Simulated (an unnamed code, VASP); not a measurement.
## Two plane-wave programs on Tl2Pb

```xyz
3
Lattice="5.1336 0.0000 0.0000 -2.5668 4.4458 0.0000 0.0000 0.0000 3.6108" Properties=species:S:1:pos:R:3 pbc="T T T"
Tl    0.0000    2.9639    1.8054
Tl    2.5668    1.4819    1.8054
Pb    0.0000    0.0000    0.0000
```

Alike in both runs: task single point; functional PBE; k mesh 6 × 6 × 6; occupations gaussian, width 0.1 eV; no spin polarisation.

|  | VASP | unnamed code |
| --- | --- | --- |
| version | VASP 6.6.1 | unnamed code |
| potentials or method | VASP PAW PBE potentials, release 64 (Tl_d, Pb_d) | scalar-relativistic, plane waves, PAW |
| plane-wave cutoff (eV) | 520 | 420 |
| valence electrons in the cell | 40 | 40 |

VASP gave:

| Property | Result |
| --- | --- |
| gap on the k mesh at the Fermi level (eV) | none |
| pressure (GPa) | 7.1 |
| traceless stress, the component that is largest in VASP (GPa) | -3.95 |

Question: Estimate the unnamed code's values.

Answer: gap on the k mesh at the Fermi level (eV): none; pressure (GPa): 7.2; traceless stress, the component that is largest in VASP (GPa): -3.94.

A gap of «none» marks a metal or a gap that the smearing closes.

Neither program's run includes spin-orbit coupling.

Time and hardware:

|  | VASP | unnamed code |
| --- | --- | --- |
| wall time | not given | 2.7 s |
| run on | 1 core | 1 thread |
| processor | Intel Xeon 6975P-C (Granite Rapids) | Intel Xeon Platinum 8375C (Ice Lake) |
| launch command | `mpirun -np 1 vasp_std > vasp.out` | `dft run input.yaml --threads 1 --pin off --max-ram 2560MiB --backend cpu --events-out ev --progress --plain --runs-dir out` |

Each run was timed once on a host shared with other jobs, which can slow it. A time includes anything else that the run computed. The unnamed code was a development build. These times show the scale of the cost.
